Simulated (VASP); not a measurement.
Set up this calculation in VASP 6.6.1, as the native input.

```
Task                   : single point
Functional             : PBE
Potentials or basis    : VASP PAW PBE potentials, release 64 (Zn, Se)
Cutoff                 : 500 eV
k mesh                 : 4 × 4 × 4
Occupations            : gaussian, width 0.01 eV
Spin                   : no spin polarisation
Dipole correction      : no
Further INCAR settings : ALGO = Normal; EDIFF = 1e-06; NBANDS = 26
```

The structure of ZnSe lies in POSCAR:

```
ZnSe
1.0
    4.0295235982      0.0000000000      0.0000000000
    0.0000000000      5.6986069225      0.0000000000
    0.0000000000      0.0000000000      4.0712822611
Zn Se
2 2
Direct
    0.0000000000      0.0008608556      0.0000000000
    0.5000000000      0.5008608556      0.5000000000
    0.0000000000      0.2491391444      0.5000000000
    0.5000000000      0.7491391444      0.0000000000
```

One way to write it, as run:

INCAR

```
SYSTEM = ZnSe
PREC     = Accurate       ! precision mode
ENCUT    = 500            ! plane-wave cutoff, eV
EDIFF    = 1E-6           ! SCF threshold, eV
ISMEAR   = 0              ! smearing method
SIGMA    = 0.01           ! smearing width, eV
LREAL    = .FALSE.        ! projectors in reciprocal space
LASPH    = .TRUE.         ! aspherical terms in the spheres
NELM     = 120            ! most SCF steps
ALGO     = Normal         ! electronic algorithm
ISIF     = 2              ! what is computed and relaxed
LWAVE    = .FALSE.        ! write WAVECAR
LCHARG   = .FALSE.        ! write CHGCAR
GGA      = PE             ! functional
NBANDS   = 26             ! bands
GGA_COMPAT= .FALSE.
```

KPOINTS

```
regular mesh
0
G
  4 4 4
  0 0 0
```

Potentials or basis: VASP PAW PBE potentials, release 64 (Zn, Se).

Launch:

```console
$ cat potpaw_PBE.64/Zn/POTCAR potpaw_PBE.64/Se/POTCAR > POTCAR
$ mpirun -np 1 vasp_std > vasp.out
```

Results of the run:

The pressure is 0.7 GPa. The band gap on the k mesh is 1.15 eV.

It took 34 s on 1 thread of Intel Xeon 8481C, on a shared host, peak memory 0.21 GiB.
